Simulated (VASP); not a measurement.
A run of VASP 6.6.1 is set up as follows.

File INCAR:

```
PREC = Accurate
ENCUT = 520
EDIFF = 1E-6
ISMEAR = 0
SIGMA = 0.01
LREAL = Auto
LASPH = True
NELM = 100
ALGO = Normal
ISIF = 2
LWAVE = False
LCHARG = False
GGA = PE
NBANDS = 186
```

KPOINTS

```
regular mesh
0
Gamma
  1 1 1
```

The input POSCAR:

```
La2O3
1.0
    7.8811453734     -0.0000000579      0.0000000000
   -3.9405726366      6.8252721332      0.0000000000
    0.0000000000      0.0000000000     12.3757188360
La O
16 24
Direct
    0.3333333334      0.1666666666      0.3763146076
    0.1666666666      0.3333333334      0.1236853924
    0.3333333334      0.1666666666      0.8763146076
    0.1666666666      0.3333333334      0.6236853924
    0.3333333334      0.6666666666      0.3763146076
    0.1666666666      0.8333333333      0.1236853924
    0.3333333334      0.6666666666      0.8763146076
    0.1666666666      0.8333333333      0.6236853924
    0.8333333333      0.1666666666      0.3763146076
    0.6666666666      0.3333333334      0.1236853924
    0.8333333333      0.1666666666      0.8763146076
    0.6666666666      0.3333333334      0.6236853924
    0.8333333333      0.6666666666      0.3763146076
    0.6666666666      0.8333333333      0.1236853924
    0.8333333333      0.6666666666      0.8763146076
    0.6666666666      0.8333333333      0.6236853924
    0.3333333334      0.1666666666      0.1773438614
    0.1666666666      0.3333333334      0.3226561386
    0.0000000000      0.0000000000      0.0000000000
    0.3333333334      0.1666666666      0.6773438614
    0.1666666666      0.3333333334      0.8226561386
    0.0000000000      0.0000000000      0.5000000000
    0.3333333334      0.6666666666      0.1773438614
    0.1666666666      0.8333333333      0.3226561386
    0.0000000000      0.5000000000      0.0000000000
    0.3333333334      0.6666666666      0.6773438614
    0.1666666666      0.8333333333      0.8226561386
    0.0000000000      0.5000000000      0.5000000000
    0.8333333333      0.1666666666      0.1773438614
    0.6666666666      0.3333333334      0.3226561386
    0.5000000000      0.0000000000      0.0000000000
    0.8333333333      0.1666666666      0.6773438614
    0.6666666666      0.3333333334      0.8226561386
    0.5000000000      0.0000000000      0.5000000000
    0.8333333333      0.6666666666      0.1773438614
    0.6666666666      0.8333333333      0.3226561386
    0.5000000000      0.5000000000      0.0000000000
    0.8333333333      0.6666666666      0.6773438614
    0.6666666666      0.8333333333      0.8226561386
    0.5000000000      0.5000000000      0.5000000000
```

Potentials or basis: VASP PAW PBE potentials, release 64 (La, O).

Command:

```sh
$ cat potpaw_PBE.64/La/POTCAR potpaw_PBE.64/O/POTCAR > POTCAR
$ mpirun -np 1 vasp_gam > vasp.out
```

Task: Estimate the pressure.

Result: 0.7 GPa.

Task: Estimate the largest force.

Result: 0.152 eV/Å.

Stress tensor (GPa, compression positive):
```
1.00 0.00 0.00
0.00 1.00 0.00
0.00 0.00 0.21
```

Caveat: the k points lie up to 0.92 Å⁻¹ apart.

The PBE single point behind this (40 atoms in its input) took 12 min of wall time on one MPI rank of Intel Xeon Platinum 8259CL (Skylake/Cascade Lake). The host was shared with other jobs.
